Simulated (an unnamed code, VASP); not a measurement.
Ag in VASP and in the unnamed code

File INCAR:

```
SYSTEM = Ag
ALGO = Normal ; DIPOL = 0.5 0.5 0.500
EDIFF = 1E-6 ; ENCUT = 520
IDIPOL = 3 ; ISIF = 2
ISMEAR = -1 ; LASPH = .TRUE.
LCHARG = .FALSE. ; LDIPOL = .TRUE.
LREAL = .FALSE. ; LWAVE = .FALSE.
NBANDS = 30 ; NELM = 60
PREC = Accurate ; SIGMA = 0.1
```

KPOINTS

```
k-points
0
G
  12 8 1
  0 0 0
```

Contents of POSCAR:

```
Ag
1.0
    2.8289222034      0.0000000000      0.0000000000
    0.0000000000      4.0007001470      0.0000000000
    0.0000000000      0.0000000000     20.2434000000
Ag
4
Direct
    0.2500000000      0.2500000000      0.3951909436
    0.7500000000      0.7500000000      0.4650636476
    0.2500000000      0.2500000000      0.5349363520
    0.7500000000      0.7500000000      0.6048090564
```

Input for the unnamed code:

```yaml
crystal:
  lattice:
    - [2.8289222034, 0.0, 0.0]
    - [0.0, 4.000700147, 0.0]
    - [0.0, 0.0, 20.2434]
  atoms:
    - { symbol: Ag, position: [0.25, 0.25, 0.3951909436] }
    - { symbol: Ag, position: [0.75, 0.75, 0.4650636476] }
    - { symbol: Ag, position: [0.25, 0.25, 0.534936352] }
    - { symbol: Ag, position: [0.75, 0.75, 0.6048090564] }
kpoints:
  mp_grid: { grid: [12, 8, 1] }
scf:
  occupations: { method: fermi_dirac, width: 0.1 }
hamiltonian:
  xc: lda
  pseudopotentials: { kind: paw }
output:
  forces: true
  stress: true
  eigenvalues: true
  populations: true
efield:
  axis: 3
  amplitude: 0
  dipole_correction: true
```

Alike in both runs: task single point; functional LDA; k mesh 12 × 8 × 1; occupations fermi-dirac, width 0.1 eV; no spin polarisation.

```csv
,VASP,unnamed code
version,VASP 6.6.1,unnamed code
potentials or method,"VASP PAW LDA potentials, release 64 (Ag)","PAW with the unnamed code's default frozen-core files, scalar-relativistic"
plane-wave cutoff (eV),520,420
valence electrons in the cell,44,76
```

```csv
,VASP,unnamed code,unnamed code less VASP
rms of the force components (eV/Å),0.225,0.229,+0.0038
```

LDA's correlation is that of Perdew and Zunger in VASP and of Perdew and Wang (1992) in the unnamed code. Atom by atom the forces differ by 0.005 eV/Å (rms over components). VASP's potentials hold 44 valence electrons a cell and the unnamed code's 76, so a difference there can come from the potentials and not from the codes.

Time and hardware:

- unnamed code: 17 s of wall time on 1 thread of an Intel Xeon 6975P-C (Granite Rapids), started by `dft run input.yaml --threads 1 --pin off --max-ram 3584MiB --backend cpu --events-out ev --progress --plain --runs-dir out`.

Each run was timed once on a host shared with other jobs, which can slow it. A time includes anything else that the run computed. The unnamed code was a development build.
